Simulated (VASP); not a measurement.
A run of VASP 6.6.1 is set up as follows.

INCAR

```
SYSTEM = AlP
PREC     = Accurate       ! precision mode
ENCUT    = 400            ! plane-wave cutoff, eV
EDIFF    = 1E-6           ! SCF threshold, eV
ISMEAR   = 0              ! smearing method
SIGMA    = 0.05           ! smearing width, eV
LREAL    = .FALSE.        ! projectors in reciprocal space
LASPH    = .TRUE.         ! aspherical terms in the spheres
NELM     = 120            ! most SCF steps
ALGO     = Normal         ! electronic algorithm
ISIF     = 2              ! what is computed and relaxed
LWAVE    = .FALSE.        ! write WAVECAR
LCHARG   = .FALSE.        ! write CHGCAR
LDIPOL   = .TRUE.       
IDIPOL   = 3            
DIPOL    = 0.5 0.5 0.367
GGA      = PE             ! functional
IVDW     = 12             ! dispersion correction
NBANDS   = 16             ! bands
GGA_COMPAT= .FALSE.      
NELMDL   = -8
```

The input KPOINTS:

```
Automatic mesh
0
G
  9 9 1
  0 0 0
```

POSCAR

```
AlP
1.0
    3.9263056458      0.0000000000      0.0000000000
   -1.9631528229      3.4002804323      0.0000000000
    0.0000000000      0.0000000000     17.5175017991
Al P
2 2
Direct
    0.3333333333      0.6666666667      0.2573854966
    0.3333333333      1.1666666667      0.4776652456
    0.6666666667      0.3333333333      0.2568859448
    0.6666666667      0.8333333333      0.4771656938
```

Potentials or basis: VASP PAW PBE potentials, release 64 (Al, P).

Run with:

```sh
$ cat potpaw_PBE.64/Al/POTCAR potpaw_PBE.64/P/POTCAR > POTCAR
$ mpirun -np 1 vasp_std > vasp.out
```

**Question.** What does it give for the band gap on the k mesh?

**Answer.** 1.82 eV.

**Question.** Predict the largest force.

**Answer.** 0.164 eV/Å.

**Question.** Estimate the dispersion energy per atom.

**Answer.** -0.176 eV.

Forces in eV/Å, atoms in the order of the input:
```
Al   0.049  0.028  0.154
Al   0.048  0.028 -0.154
P   -0.048 -0.028  0.004
P   -0.049 -0.028 -0.004
```

Caveat: the cell differs from its parent crystal (layers slid over each other).

The PBE+D3(BJ) single point behind this (4 atoms in its input) took 89 s of wall time on one MPI rank of Intel Xeon Platinum 8124M (Skylake/Cascade Lake). The host was shared, so the time is rough.
